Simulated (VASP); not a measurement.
Here is a VASP 6.6.1 calculation.

The input INCAR:

```
  ALGO = Normal
  EDIFF = 1E-6
  ENCUT = 600
  GGA = PS
  GGA_COMPAT = False
  ISIF = 2
  ISMEAR = 0
  LASPH = True
  LCHARG = False
  LREAL = False
  LWAVE = False
  NBANDS = 31
  NELM = 120
  PREC = Accurate
  SIGMA = 0.05
```

File KPOINTS:

```
k-points
0
Gamma
  10 10 3
```

Contents of POSCAR:

```
MgO2
1.0
   -1.5839843869     -2.7435414365      0.0000000000
    1.5839843869     -2.7435414365      0.0000000000
    0.0000000000     -0.6096758748     10.3706364890
Mg O
3 6
Direct
    0.9074111111      0.9074111111      0.8333000000
    0.3148185185      0.3148185185      0.1666333333
    0.6111148148      0.6111148148      0.4999666667
    0.9708351069      0.9708351069      0.2624840376
    0.2671314032      0.2671314032      0.5958173709
    0.5634276995      0.5634276995      0.9291507043
    0.9550982264      0.9550982264      0.4041159624
    0.2513945227      0.2513945227      0.7374492957
    0.6588019301      0.6588019301      0.0707826291
```

Potentials or basis: VASP PAW PBE potentials, release 64 (Mg, O).

Run with:

```console
$ cat potpaw_PBE.64/Mg/POTCAR potpaw_PBE.64/O/POTCAR > POTCAR
$ mpirun -np 1 vasp_std > vasp.out
```

Problem. Estimate the pressure.

Solution. -2.3 GPa.

Problem. Estimate the largest force.

Solution. 1.792 eV/Å.

Problem. Estimate the band gap on the k mesh.

Solution. 1.98 eV (least direct gap 2.00 eV).

Forces on the atoms (eV/Å):
```
Mg   0.000  0.052  0.380
Mg   0.000 -0.052 -0.380
Mg   0.000  0.000  0.000
O    0.000  0.061 -0.175
O    0.000 -0.081 -0.198
O    0.000 -1.112  1.406
O    0.000  0.081  0.198
O    0.000 -0.061  0.175
O    0.000  1.112 -1.406
```

Caveat: the cell differs from its parent crystal (the part above a cut slid along it); the stress differs along the axes, from -6 to 2 GPa; the PAW data sets were made with another functional, which shifts forces and pressure a little. A k mesh can miss the band edges.

The PBEsol single point behind this (9 atoms in its input) took 4.4 min (wall time) on one MPI rank of virtual AMD Turin. The host was shared, so the time is rough.
